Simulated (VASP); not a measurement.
# CuO (C2/c) in VASP: settings compared

Aim: see how the results for CuO move with the level of theory and the settings. Levels: PBEsol, PBE, LDA. Tasks: elastic constants, vibrations by perturbation theory.

Everything below comes from runs of VASP 6.6.1. Logs are shortened: lines on timing, memory, paths and dates and some standing lists are left out, and cuts for length are marked.

## (1) The cell of the first run

The structure is monoclinic, space group C2/c (No. 15). Conventional cell: a = 4.684 Å, b = 3.423 Å, c = 5.129 Å, α = 90.00°, β = 99.54°, γ = 90.00°. Within 2.6 Å of Cu (site symmetry -1) lie 4 O at 1.95 to 1.96 Å. O (site symmetry 2) has 6 Cu at 1.95 to 2.78 Å and 6 O at 2.62 to 2.90 Å within 3.0 Å.

## (2) Elastic constants, PBEsol

Input file INCAR:

```
SYSTEM = CuO
  PREC = Accurate
  ENCUT = 600
  EDIFF = 1E-8
  ISMEAR = -1
  SIGMA = 0.05
  LREAL = .False.
  LASPH = .True.
  NELM = 60
  ALGO = Normal
  ISIF = 3
  LWAVE = .False.
  LCHARG = .False.
  GGA = PS
  IBRION = 6
  NFREE = 2
  POTIM = 0.015
  NSW = 1
```

Input file KPOINTS:

```
regular mesh
0
Gamma
  7 7 4
  0 0 0
```

Input file POSCAR:

```
CuO
1.0
    2.3418500000     -1.7113000000      0.0000000000
    2.3418500000      1.7113000000      0.0000000000
   -0.8500274268      0.0000000000      5.0578693947
Cu O
2 2
Direct
    0.5000000000      0.0000000000      0.5000000000
    0.0000000000      0.5000000000      0.0000000000
    0.4184000000      0.5816000000      0.7500000000
    0.5816000000      0.4184000000      0.2500000000
```

Potentials or basis: VASP PAW PBE potentials, release 64 (Cu, O).

Command:

```console
$ cat potpaw_PBE.64/Cu/POTCAR potpaw_PBE.64/O/POTCAR > POTCAR
$ mpirun -np 1 vasp_std > vasp.out
```

OUTCAR:

```text
SYSTEM = CuO
   PREC = Accurate
   ENCUT = 600
   EDIFF = 1E-8
   ISMEAR = -1
   LREAL = .False.
   LASPH = .True.
   NELM = 60
   ISIF = 3
   GGA = PS
   IBRION = 6
   NFREE = 2
   POTIM = 0.015
   NSW = 1

 ion  position               nearest neighbor table
   1  0.500  0.000  0.500-   3 1.95   4 1.95   4 1.96   3 1.96
   2  0.000  0.500  0.000-   4 1.95   3 1.95   4 1.96   3 1.96
   3  0.418  0.582  0.750-   2 1.95   1 1.95   2 1.96   1 1.96
   4  0.582  0.418  0.250-   1 1.95   2 1.95   2 1.96   1 1.96

  LATTYP: Found a base centered monoclinic cell.
 ALAT       =     4.6837000000
 B/A-ratio  =     0.7307470589
 C/A-ratio  =     1.0950317057
 COS(beta)  =    -0.1657361228

  Lattice vectors:

 A1 = (   2.3418500000,  -1.7113000000,   0.0000000000)
 A2 = (   2.3418500000,   1.7113000000,   0.0000000000)
 A3 = (  -0.8500274268,   0.0000000000,   5.0578693947)

Analysis of symmetry for initial positions (statically):
=====================================================================
 Subroutine PRICEL returns:
 Original cell was already a primitive cell.

 Routine SETGRP: Setting up the symmetry group for a
 base centered monoclinic supercell.

 Subroutine GETGRP returns: Found  4 space group operations
 (whereof  2 operations were pure point group operations)
 out of a pool of  4 trial point group operations.

The static configuration has the point symmetry S_2 .
 The point group associated with its full space group is C_2h.

Analysis of symmetry for dynamics (positions and initial velocities):
=====================================================================
 Subroutine PRICEL returns:
 Original cell was already a primitive cell.

 Routine SETGRP: Setting up the symmetry group for a
 base centered monoclinic supercell.

 Subroutine GETGRP returns: Found  4 space group operations
 (whereof  2 operations were pure point group operations)
 out of a pool of  4 trial point group operations.

The dynamic configuration has the point symmetry S_2 .
 The point group associated with its full space group is C_2h.

 Subroutine INISYM returns: Found  4 space group operations
 (whereof  2 operations are pure point group operations),
 and found     1 'primitive' translations

----------------------------------------------------------------------------------------

                                     Primitive cell

  volume of cell :      40.5399

  direct lattice vectors                    reciprocal lattice vectors
     2.341850000 -1.711300000  0.000000000     0.213506416 -0.292175539  0.035881968
     2.341850000  1.711300000  0.000000000     0.213506416  0.292175539  0.035881968
    -0.850027427  0.000000000  5.057869395     0.000000000  0.000000000  0.197711709

  length of vectors
     2.900484289  2.900484289  5.128800000     0.363646877  0.363646877  0.197711709

  position of ions in fractional coordinates (direct lattice)
     0.500000000  0.000000000  0.500000000
     0.000000000  0.500000000  0.000000000
     0.418400000  0.581600000  0.750000000
     0.581600000  0.418400000  0.250000000

  ion indices of the primitive-cell ions
   primitive index   ion index
                 1           1
                 2           2
                 3           3
                 4           4

----------------------------------------------------------------------------------------

[... 118 lines left out ...]

------------------------ aborting loop because EDIFF is reached ----------------------------------------

  FORCE on cell =-STRESS in cart. coord.  units (eV):
  Direction    XX          YY          ZZ          XY          YZ          ZX
  --------------------------------------------------------------------------------------
  -------------------------------------------------------------------------------------
  Total       -0.6491749      0.0000898     -0.9708893      0.0000000      0.0000000     -0.1311039
  in kB      -25.6560310      0.0035496    -38.3705023      0.0000000      0.0000000     -5.1813543
  external PRESSURE =     -21.3409946 kB  Pullay stress =       0.0000000 kB
[... 95 lines left out ...]
  FREE ENERGIE OF THE ION-ELECTRON SYSTEM (eV)
  ---------------------------------------------------
  free  energy   TOTEN  =       -21.3588673430 eV

  energy  without entropy=      -21.3406951854  energy(sigma->0) =      -21.34978126

[... ionic steps 4 to 22 ...]

--------------------------------------- Ionic step       23  -------------------------------------------

 number of electron      33.9999985 magnetization

------------------------ aborting loop because EDIFF is reached ----------------------------------------
[... 71 lines left out ...]
--------------------------------------- Ionic step       25  -------------------------------------------

 number of electron      33.9999983 magnetization

 Free energy of the ion-electron system (eV)
  ---------------------------------------------------
  ext. energy  EPLUGINS =         0.00000000
  ---------------------------------------------------
  free energy    TOTEN  =       -21.35499741 eV

  energy without entropy =      -21.33680721  energy(sigma->0) =      -21.34590231

 E-fermi :   5.5544     XC(G=0): -12.1843

 val. band max:        5.5419259246   @ k =   0.4286  -0.0000  -0.0000
 cond. band min:       5.5613431661   @ k =  -0.1429   0.0000   0.2500
 fundamental gap:      0.0194172415
 Fermi energy:         5.5544297764

 k-point     1 :       0.0000    0.0000    0.0000
  band No.  band energies     occupation
      1     -14.3189      2.00000
      2     -12.9593      2.00000
      3      -2.6714      2.00000
      4      -0.0406      2.00000
      5       0.3672      2.00000
      6       2.2247      2.00000
[... 565 lines left out ...]
     20      11.2392      0.00000
     21      15.0388      0.00000

 [... further k-points ...]

------------------------ aborting loop because EDIFF is reached ----------------------------------------

  FORCE on cell =-STRESS in cart. coord.  units (eV):
  Direction    XX          YY          ZZ          XY          YZ          ZX
  --------------------------------------------------------------------------------------
  -------------------------------------------------------------------------------------
  Total       -0.6425210      0.0053002     -0.9629917      0.0435219      0.0664682     -0.1320530
  in kB      -25.3930619      0.2094686    -38.0583784      1.7200273      2.6268869     -5.2188649
  external PRESSURE =     -21.0806572 kB  Pullay stress =       0.0000000 kB
[... 19 lines left out ...]
  FREE ENERGIE OF THE ION-ELECTRON SYSTEM (eV)
  ---------------------------------------------------
  free  energy   TOTEN  =       -21.3549974127 eV

  energy  without entropy=      -21.3368072135  energy(sigma->0) =      -21.34590231

 INTERNAL STRAIN TENSORS FROM STRAINED CELLS
 ============================================

 INTERNAL STRAIN TENSOR FOR ION    1 for displacements in x,y,z  (eV/Angst):
          X           Y           Z          XY          YZ          ZX
  --------------------------------------------------------------------------------
  x     0.00000     0.00000    -0.00000    -0.00000    -0.00000    -0.00000
  y     0.00000     0.00000     0.00000    -0.00000    -0.00000     0.00000
  z     0.00000    -0.00000     0.00000     0.00000    -0.00000     0.00000

 INTERNAL STRAIN TENSORS FROM DISPLACED ATOMS
 ============================================

 INTERNAL STRAIN TENSOR FOR ION    1 for displacements in x,y,z  (eV/Angst):
          X           Y           Z          XY          YZ          ZX
  --------------------------------------------------------------------------------
  x     0.00000     0.00000     0.00000     0.00000     0.00000     0.00000
  y     0.00000     0.00000     0.00000     0.00000     0.00000     0.00000
  z     0.00000     0.00000     0.00000     0.00000     0.00000     0.00000

 INTERNAL STRAIN TENSOR FOR ION    4 for displacements in x,y,z  (eV/Angst):
          X           Y           Z          XY          YZ          ZX
  --------------------------------------------------------------------------------
  x     0.00000     0.00000     0.00000     1.04371     4.07193     0.00000
  y     0.41264     4.36738     4.64862     0.00000     0.00000     4.17623
  z     0.00000     0.00000     0.00000     2.89675     4.42855     0.00000

 Eigenvectors and eigenvalues of the dynamical matrix
 ----------------------------------------------------

   1 f  =   14.608896 THz    91.790403 2PiTHz  487.300332 cm-1    60.417514 meV
             X         Y         Z           dx          dy          dz
      0.745911 -0.855650  2.528935     0.170121    0.031983   -0.266909
      1.170925  0.855650  0.000000     0.170121   -0.031983   -0.266909
      1.704329  0.279284  3.793402    -0.338851   -0.000000    0.532893
      2.129343 -0.279284  1.264467    -0.338851   -0.000000    0.532893
[... 71 lines left out ...]
  12 f/i=    0.010617 THz     0.066709 2PiTHz    0.354149 cm-1     0.043909 meV
             X         Y         Z           dx          dy          dz
      0.745911 -0.855650  2.528935    -0.025585    0.000362   -0.631736
      1.170925  0.855650  0.000000    -0.025585   -0.000362   -0.631736
      1.704329  0.279284  3.793402    -0.012744   -0.000000   -0.316374
      2.129343 -0.279284  1.264467    -0.012744   -0.000000   -0.316374

--------------------------------------------------------------------------------------------------------

 ELASTIC MODULI CONTR FROM IONIC RELAXATION (kBar)
 Direction    XX          YY          ZZ          XY          YZ          ZX
 --------------------------------------------------------------------------------
 XX          -2.8631    -30.3033    -32.2548      0.0000      0.0000    -28.9771
 YY         -30.3033   -320.7326   -341.3866      0.0000      0.0000   -306.6953
 ZZ         -32.2548   -341.3866   -363.3706      0.0000      0.0000   -326.4454
 XY           0.0000      0.0000      0.0000    -73.3446   -156.8771      0.0000
 YZ           0.0000      0.0000      0.0000   -156.8771   -392.8743      0.0000
 ZX         -28.9771   -306.6953   -326.4454      0.0000      0.0000   -293.2724
 --------------------------------------------------------------------------------

 TOTAL ELASTIC MODULI (kBar)
 Direction    XX          YY          ZZ          XY          YZ          ZX
 --------------------------------------------------------------------------------
 XX        2505.9135   1387.9570   1611.7968      0.0000      0.0000   -353.8123
 YY        1387.9570    976.5688    998.1831      0.0000      0.0000   -311.0094
 ZZ        1611.7968    998.1831   2927.3991      0.0000      0.0000   -690.8639
 XY           0.0000      0.0000      0.0000    575.9700    -28.8068      0.0000
 YZ           0.0000      0.0000      0.0000    -28.8068    163.3607      0.0000
 ZX        -353.8123   -311.0094   -690.8639      0.0000      0.0000    426.5113
 --------------------------------------------------------------------------------
```

Wall time 55 min (1 thread of AMD EPYC 7R43 (Zen 3), shared host); peak memory 0.31 GiB.

What came out:

```yaml
Voigt_bulk_modulus: 158 GPa
Highest_phonon_frequency_at_Γ_LO-TO_splitting_left_out: 487 cm⁻¹
```

Phonon frequencies in cm⁻¹ (negative: imaginary):
```csv
q point,frequencies
"(0.000, 0.000, 0.000)",0 0 0 139 157 283 288 310 402 454 480 487
```

Elastic tensor in Voigt notation (GPa, in the Cartesian axes of the cell as first typed):
```
248 138 158   0 -35   0
138  98  98   0 -31   0
158  98 289   0 -69   0
  0   0   0  16   0  -3
-35 -31 -69   0  43   0
  0   0   0  -3   0  58
```

Clamped-ion elastic tensor (GPa):
```
248 141 161   0 -32   0
141 130 132   0   0   0
161 132 325   0 -36   0
  0   0   0  56   0  13
-32   0 -36   0  72   0
  0   0   0  13   0  65
```

Note on the elastic constants: the pressures along x, y and z are −2.6, 0.00 and −3.8 GPa, with shear stresses of up to 0.52 GPa, from OUTCAR's first "in kB" line. VASP's IBRION = 6 tables leave the pressure out of the nine constants of the upper-left block (C11, C12, …, C33). This is a convention, and it matters only for a stressed cell: the moduli and the test of stability need the slopes of stress against strain, which include it. So each of those nine had the mean of the pressures along its two axes added, and the others, such as C44, are unchanged. For a stress that isn't hydrostatic this is approximate, and the constants may still be off by about 3.8 GPa. That makes C11 248 GPa in place of 251, and the Voigt bulk modulus 158 GPa in place of 160. The table in the OUTCAR excerpt is as VASP printed it.

Caveat: the cell is under stress, which shifts elastic constants; the PAW data sets were made with another functional, which shifts forces and pressure a little.

## (3) Vibrations by perturbation theory, PBEsol

Input file INCAR:

```
  PREC = Accurate
  ENCUT = 520
  EDIFF = 1E-8
  ISMEAR = -1
  SIGMA = 0.05
  LREAL = F
  LASPH = T
  NELM = 80
  ALGO = Normal
  ISIF = 2
  LWAVE = F
  LCHARG = T
  GGA = PS
  IBRION = 8
  NSW = 1
```

Input file KPOINTS:

```
regular mesh
0
Gamma
  8 8 5
```

POSCAR is that of step 2.

Potentials or basis: VASP PAW PBE potentials, release 64 (Cu, O).

Command:

```console
$ cat potpaw_PBE.64/Cu/POTCAR potpaw_PBE.64/O/POTCAR > POTCAR
$ mpirun -np 1 vasp_std > vasp.out
```

OUTCAR:

```text
PREC = Accurate
   ENCUT = 520
   EDIFF = 1E-8
   ISMEAR = -1
   LREAL = F
   LASPH = T
   NELM = 80
   ISIF = 2
   GGA = PS
   IBRION = 8
   NSW = 1

 ion  position               nearest neighbor table
   1  0.500  0.000  0.500-   3 1.95   4 1.95   4 1.96   3 1.96
   2  0.000  0.500  0.000-   4 1.95   3 1.95   4 1.96   3 1.96
   3  0.418  0.582  0.750-   2 1.95   1 1.95   2 1.96   1 1.96
   4  0.582  0.418  0.250-   1 1.95   2 1.95   2 1.96   1 1.96

  LATTYP: Found a base centered monoclinic cell.
 ALAT       =     4.6837000000
 B/A-ratio  =     0.7307470589
 C/A-ratio  =     1.0950317057
 COS(beta)  =    -0.1657361228

  Lattice vectors:

 A1 = (   2.3418500000,  -1.7113000000,   0.0000000000)
 A2 = (   2.3418500000,   1.7113000000,   0.0000000000)
 A3 = (  -0.8500274268,   0.0000000000,   5.0578693947)

Analysis of symmetry for initial positions (statically):
=====================================================================
 Subroutine PRICEL returns:
 Original cell was already a primitive cell.

 Routine SETGRP: Setting up the symmetry group for a
 base centered monoclinic supercell.

 Subroutine GETGRP returns: Found  4 space group operations
 (whereof  2 operations were pure point group operations)
 out of a pool of  4 trial point group operations.
[... 805 lines left out ...]
  free energy    TOTEN  =        -0.37738617 eV

  energy without entropy =       -0.37738617

------------------------ aborting loop because EDIFF is reached ----------------------------------------

 INTERNAL STRAIN TENSOR  FOR ION    3  DIRECTION 3   (eV/Angst):
 -----------------------------------------------------------------------------
     0.00285 -2.74910 -0.00153
    -2.58613 -0.00096 -4.43969
    -0.00156 -4.63771 -0.02289

 INTERNAL STRAIN TENSOR FOR ION    4 for displacements in x,y,z  (eV/Angst):
          X           Y           Z          XY          YZ          ZX
  --------------------------------------------------------------------------------
  x     0.00000     0.00000     0.00000     1.16026     3.71489     0.00000
  y     0.41128     4.41498     4.76053     0.00000     0.00000     4.69861
  z     0.00000     0.00000     0.00000     2.58613     4.63771     0.00000

 SECOND DERIVATIVES (NOT SYMMETRIZED)
 ------------------------------------
               1X          1Y          1Z          2X          2Y          2Z          3X          3Y          3Z          4X          4Y          4Z
  1X    -9.931476   -4.869110    1.038558    0.324314    0.183885   -0.120977    4.803581    2.342613   -0.458791    4.803581    2.342613   -0.458791
  1Y    -4.869498   -7.593874   -1.894895   -0.183517    0.734266   -0.202663    2.526507    3.429804    1.048779    2.526507    3.429804    1.048779
  1Z     1.038854   -1.895290  -14.946049   -0.121230    0.202053    4.371851   -0.458812    0.846619    5.287099   -0.458812    0.846619    5.287099
  2X     0.324314   -0.183885   -0.120977   -9.931476    4.869110    1.038558    4.803581   -2.342613   -0.458791    4.803581   -2.342613   -0.458791
  2Y     0.183517    0.734266    0.202663    4.869498   -7.593874    1.894895   -2.526507    3.429804   -1.048779   -2.526507    3.429804   -1.048779
  2Z    -0.121230   -0.202053    4.371851    1.038854    1.895290  -14.946049   -0.458812   -0.846619    5.287099   -0.458812   -0.846619    5.287099
  3X     4.786345    2.526396   -0.465036    4.786345   -2.526396   -0.465036   -7.642913    0.000000    1.035313   -1.929778    0.000000   -0.105241
  3Y     2.346492    3.409304    0.849488   -2.346492    3.409304   -0.849488    0.000000   -5.804336    0.000000    0.000000   -1.014271    0.000000
  3Z    -0.474340    1.050316    5.303714   -0.474340   -1.050316    5.303714    1.059028    0.000000  -11.999118   -0.110348    0.000000    1.391691
  4X     4.786345    2.526396   -0.465036    4.786345   -2.526396   -0.465036   -1.929778    0.000000   -0.105241   -7.642913    0.000000    1.035313
  4Y     2.346492    3.409304    0.849488   -2.346492    3.409304   -0.849488    0.000000   -1.014271    0.000000    0.000000   -5.804336    0.000000
  4Z    -0.474340    1.050316    5.303714   -0.474340   -1.050316    5.303714   -0.110348    0.000000    1.391691    1.059028    0.000000  -11.999118

 Eigenvectors and eigenvalues of the dynamical matrix
 ----------------------------------------------------

   1 f  =   14.616620 THz    91.838930 2PiTHz  487.557949 cm-1    60.449454 meV
             X         Y         Z           dx          dy          dz
      0.745911 -0.855650  2.528935     0.177232    0.036218   -0.262040
      1.170925  0.855650  0.000000     0.177232   -0.036218   -0.262040
      1.704329  0.279284  3.793402    -0.352953    0.000000    0.523485
      2.129343 -0.279284  1.264467    -0.352953    0.000000    0.523485
[... 71 lines left out ...]
  12 f/i=    0.018937 THz     0.118984 2PiTHz    0.631669 cm-1     0.078317 meV
             X         Y         Z           dx          dy          dz
      0.745911 -0.855650  2.528935     0.001743    0.631353    0.000497
      1.170925  0.855650  0.000000    -0.001743    0.631353   -0.000497
      1.704329  0.279284  3.793402    -0.000000    0.318417   -0.000000
      2.129343 -0.279284  1.264467    -0.000000    0.318417   -0.000000

--------------------------------------------------------------------------------------------------------

 ELASTIC MODULI CONTR FROM IONIC RELAXATION (kBar)
 Direction    XX          YY          ZZ          XY          YZ          ZX
 --------------------------------------------------------------------------------
 XX          -2.7912    -29.9629    -32.3080     -0.0000      0.0000    -31.8878
 YY         -29.9629   -321.6428   -346.8168     -0.0000      0.0000   -342.3062
 ZZ         -32.3080   -346.8168   -373.9611     -0.0000      0.0000   -369.0975
 XY          -0.0000     -0.0000     -0.0000    -66.4221   -150.9454     -0.0000
 YZ           0.0000      0.0000      0.0000   -150.9454   -365.3755      0.0000
 ZX         -31.8878   -342.3062   -369.0975     -0.0000      0.0000   -364.2971
 --------------------------------------------------------------------------------
```

stdout:

```text
POSCAR found type information on POSCAR CuO
 POSCAR found :  2 types and       4 ions
 scaLAPACK will be used
 -----------------------------------------------------------------------------
|                                                                             |
|                                                                             |
|     You enforced a specific xc type in the INCAR file but a different       |
[... 23 lines left out ...]
 first order change of Fermi-energy  -0.28948E-05
 force on displaced ion       3 direction 1 :  -7.643   0.002   1.035
 Linear response progress:
 first order change of Fermi-energy  -0.37304E+00
 force on displaced ion       3 direction 2 :  -0.000  -5.804   0.000
 Linear response progress:
 first order change of Fermi-energy   0.42355E-04
 force on displaced ion       3 direction 3 :   1.059  -0.000 -11.999
 Linear response finished
```

Wall time 12 min (1 thread of Intel Xeon Platinum 8488C (Sapphire Rapids), shared host); peak memory 0.44 GiB.

Results:

```yaml
Highest_phonon_frequency_at_Γ_LO-TO_splitting_left_out: 488 cm⁻¹
```

Phonon frequencies in cm⁻¹ (negative: imaginary):
| q point | frequencies |
| --- | --- |
| (0.000, 0.000, 0.000) | -1 -1 0 141 158 285 287 307 405 455 480 488 |

Caveat: the cell stands under pressure or tension, which shifts response properties; the PAW data sets were made with another functional, which shifts forces and pressure a little.

[end of part 1 of 2]
